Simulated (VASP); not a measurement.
## Ir: single point with PBE

Ir:

```
CELL_PARAMETERS angstrom
0.00000 1.91560 1.91560
1.91560 0.00000 1.91560
1.91560 1.91560 0.00000
ATOMIC_POSITIONS crystal
Ir 0.00000 0.00000 0.00000
```

```json
{"Program": "VASP 6.6.1", "Task": "single point", "Functional": "PBE", "Potentials or basis": "VASP PAW PBE potentials, release 64 (Ir)", "Cutoff": "500 eV", "k mesh": "16 × 16 × 16", "Occupations": "fermi-dirac, width 0.025 eV", "Spin": "no spin polarisation"}
```

```
Pressure               : 12.4 GPa
Band gap on the k mesh : zero (an odd number of electrons rules out a gap without spin polarisation)
```

Levels at points of the mesh, in eV from the Fermi level:
```csv
k point,band 1,band 2,band 3,band 4,band 5,band 6,band 7,band 8
"(0.00, 0.00, 0.00)",-11.18,-3.91,-3.91,-3.91,-1.19,-1.19,14.32,19.94
"(0.50, 0.00, 0.00)",-8.16,-4.02,-4.02,-0.77,0.92,0.92,7.34,13.86
"(0.50, 0.50, 0.00)",-7.98,-7.40,0.89,1.51,1.51,1.70,10.61,11.75
```

It took 14 s on 1 thread of Intel Xeon 8481C, on a shared host, peak memory 0.14 GiB.

Caveat: the cell stands under pressure; spin-orbit coupling is left out, which moves the levels of the heavy elements.
